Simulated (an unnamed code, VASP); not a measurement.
## One calculation of HfO2, two programs

Contents of INCAR:

```
SYSTEM = HfO2
ALGO     = Normal         ! electronic algorithm
EDIFF    = 1E-6           ! SCF threshold, eV
ENCUT    = 600            ! plane-wave cutoff, eV
GGA      = PE             ! functional
GGA_COMPAT= .False.      
ISIF     = 2              ! what is computed and relaxed
ISMEAR   = 0              ! smearing method
IVDW     = 12             ! dispersion correction
LASPH    = .True.         ! aspherical terms in the spheres
LCHARG   = .False.        ! write CHGCAR
LREAL    = .False.        ! projectors in reciprocal space
LWAVE    = .False.        ! write WAVECAR
NBANDS   = 31             ! bands
NELM     = 120            ! most SCF steps
PREC     = Accurate       ! precision mode
SIGMA    = 0.02           ! smearing width, eV
```

KPOINTS

```
k-points
0
Gamma
  6 8 4
  0 0 0
```

The input POSCAR:

```
HfO2
1.0
    3.8425590018      0.0000000000      0.0000000000
    0.0000000000      3.4635100236      0.0000000000
   -1.3308691527      0.0000000000      5.2605415122
Hf O
2 4
Direct
    0.1678005089      0.2500000000      0.7691655525
    0.8321994911      0.7500000000      0.2308344475
    0.7642031651      0.2500000000      0.4199684550
    0.7345814778      0.2500000000      0.9349397874
    0.2357968349      0.7500000000      0.5800315450
    0.2654185222      0.7500000000      0.0650602126
```

Input for the unnamed code:

```yaml
crystal:
  lattice:
    - [3.8425590018, 0.0, 0.0]
    - [0.0, 3.4635100236, 0.0]
    - [-1.3308691527, 0.0, 5.2605415122]
  atoms:
    - { symbol: Hf, position: [0.1678005089, 0.25, 0.7691655525] }
    - { symbol: Hf, position: [0.8321994911, 0.75, 0.2308344475] }
    - { symbol: O, position: [0.7642031651, 0.25, 0.419968455] }
    - { symbol: O, position: [0.7345814778, 0.25, 0.9349397874] }
    - { symbol: O, position: [0.2357968349, 0.75, 0.580031545] }
    - { symbol: O, position: [0.2654185222, 0.75, 0.0650602126] }
basis:
  ecutwfc: 420
kpoints:
  mp_grid: { grid: [6, 8, 4] }
  band_path:
    path:
      - [0.0, 0.0, 0.0]
      - [0.0, 0.5, 0.0]
      - [0.0, 0.5, 0.5]
      - [0.0, 0.0, 0.5]
      - [0.0, 0.0, 0.0]
      - [-0.5, 0.0, 0.5]
      - [-0.5, 0.5, 0.5]
      - [0.0, 0.5, 0.0]
      - [-0.5, 0.5, 0.0]
      - [-0.5, 0.0, 0.0]
      - [0.0, 0.0, 0.0]
    npoints: 14
hamiltonian:
  xc: pbe
  dispersion: d3bj
scf:
  occupations: { method: gaussian, width: 0.02 }
  n_extra_bands: 15
output:
  forces: true
  stress: true
  eigenvalues: true
  populations: true
  dos: { projected: true, de: 0.02, nscf_kmesh: { grid: [9, 12, 6] } }
  bader: true
  write_density: true
  write_potential: true
  elf: true
  volumetric_format: npy
```

Alike in both runs: task single point; functional PBE; dispersion D3(BJ); k mesh 6 × 8 × 4; occupations gaussian, width 0.02 eV; no spin polarisation.

```csv
,VASP,unnamed code
version,VASP 6.6.1,unnamed code
potentials or method,"VASP PAW PBE potentials, release 64 (Hf_pv, O)","scalar-relativistic, plane waves, PAW"
plane-wave cutoff (eV),600,420
valence electrons in the cell,44,76
```

```csv
,VASP,unnamed code,unnamed code less VASP
gap on the k mesh at the Fermi level (eV),4.87,4.90,+0.025
least direct gap on the mesh (eV),4.87,4.90,+0.028
pressure (GPa),-3.2,0.0,+3.25
"traceless stress, the component that is largest in VASP (GPa)",0.26,0.02,-0.235
rms of the force components (eV/Å),0.048,0.001,-0.0470
```

Atom by atom the forces differ by 0.048 eV/Å (rms over components). VASP's potentials hold 44 valence electrons a cell and the unnamed code's 76, so a difference there can come from the potentials and not from the codes.

Neither program's run includes spin-orbit coupling.

How long it took:

- unnamed code: 100 s of wall time on 1 thread of an Arm Neoverse V2, started by `dft run input.yaml --threads 1 --pin off --max-ram 2560MiB --backend cpu --events-out ev --progress --plain --runs-dir out`.

Each run was timed once on a host shared with other jobs, which can slow it. A run may also have computed things that aren't shown. The unnamed code was a development build. These times show the scale of the cost.
